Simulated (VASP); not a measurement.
Set up this calculation in VASP 6.6.1, as the native input.

- Task: single point
- Functional: PBE
- Potentials or basis: VASP PAW PBE potentials, release 64 (Ta_pv, N)
- Cutoff: 520 eV
- k mesh: 10 × 10 × 1
- Occupations: gaussian, width 0.1 eV
- Spin: no spin polarisation
- Dipole correction: yes
- Further INCAR settings: ALGO = Normal; EDIFF = 1e-06; NBANDS = 27

The structure of Ta3N lies in POSCAR:

```
Ta3N
1.0
    2.8743098524      0.0000000000      0.0000000000
   -0.9581032841      2.7099253172      0.0000000000
    0.0000000000      0.0000000000     20.0266897040
Ta N
3 1
Direct
    0.5000000000      0.5000000000      0.1997334587
    0.0000000000      0.0000000000      0.3127671377
    0.5000000000      0.5000000000      0.4257663064
    0.5000000000      1.0000000000      0.4872277085
```

The input as run:

INCAR

```
SYSTEM = Ta3N
PREC = Accurate
ENCUT = 520
EDIFF = 1E-6
ISMEAR = 0
SIGMA = 0.1
LREAL = .False.
LASPH = .True.
NELM = 100
ALGO = Normal
ISIF = 2
LWAVE = .False.
LCHARG = .True.
LDIPOL = .True.
IDIPOL = 3
DIPOL = 0.5 0.5 0.356
GGA = PE
LELF = .True.
LVHAR = .True.
LVACPOTAV = .True.
NBANDS = 27
```

KPOINTS

```
Automatic mesh
0
Gamma
  10 10 1
  0 0 0
```

Potentials or basis: VASP PAW PBE potentials, release 64 (Ta_pv, N).

Launch:

```console
$ cat potpaw_PBE.64/Ta_pv/POTCAR potpaw_PBE.64/N/POTCAR > POTCAR
$ mpirun -np 1 vasp_std > vasp.out
```

It gave:

The largest force is 1.860 eV/Å and the band gap on the k mesh is zero (bands 19 and 20 overlap by 1.09 eV).

Caveat: spin-orbit coupling is left out, which moves the levels of the heavy elements.

Wall time 7.6 min on 1 thread of Intel(R) Xeon(R) 6975P-C (Granite Rapids), with other jobs on the host, peak memory 0.38 GiB.
